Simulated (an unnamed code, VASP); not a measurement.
**One calculation of In2SnTe2, two programs**

```
In Sn Te
1.0
     5.41778    0.00000    0.00000
    -2.70889    4.69193    0.00000
     0.00000    0.00000    6.35456
In Sn Te
2 1 2
Direct
  0.33333 0.66667 0.43251
  0.66667 0.33333 0.43251
  0.00000 0.00000 0.20963
  0.33333 0.66667 0.93047
  0.66667 0.33333 0.93047
```

Alike in both runs: functional PBE; k mesh 12 × 12 × 6; occupations gaussian, width 0.1 eV; no spin polarisation.

The unnamed code relaxed the structure, and its values are those at the end. VASP's run is a single point on that final structure, the one shown.

|  | VASP | unnamed code |
| --- | --- | --- |
| version | VASP 6.6.1 | unnamed code |
| potentials or method | VASP PAW PBE potentials, release 64 (In_d, Sn_d, Te) | scalar-relativistic, plane waves, PAW |
| plane-wave cutoff (eV) | 520 | 420 |
| valence electrons in the cell | 52 | 72 |

|  | VASP | unnamed code | unnamed code less VASP |
| --- | --- | --- | --- |
| gap on the k mesh at the Fermi level (eV) | none | none | - |
| pressure (GPa) | 0.0 | 0.0 | +0.03 |
| rms of the force components (eV/Å) | 0.003 | 0.003 | -0.0004 |

A gap of «none» marks a metal or a gap that the smearing closes. With one functional, cell and mesh, what is left measures potentials, basis and numerics. VASP's potentials hold 52 valence electrons a cell and the unnamed code's 72, so a difference there can come from the potentials and not from the codes.

Neither program's run includes spin-orbit coupling.

Time and hardware:

|  | unnamed code | VASP |
| --- | --- | --- |
| wall time | 76 s | not given |
| run on | 1 thread | 1 core |
| processor | Intel Xeon 6975P-C (Granite Rapids) | Intel Xeon 6975P-C (Granite Rapids) |
| launch command | `dft run input.yaml --threads 1 --pin off --max-ram 2560MiB --backend cpu --events-out ev --progress --plain --runs-dir out` | `mpirun -np 1 vasp_std > vasp.out` |

Each time is that of a single run on a host shared with other jobs, which can slow it. The unnamed code's time covers its whole relaxation, of 3 steps. The unnamed code was a development build. These times show the scale of the cost.
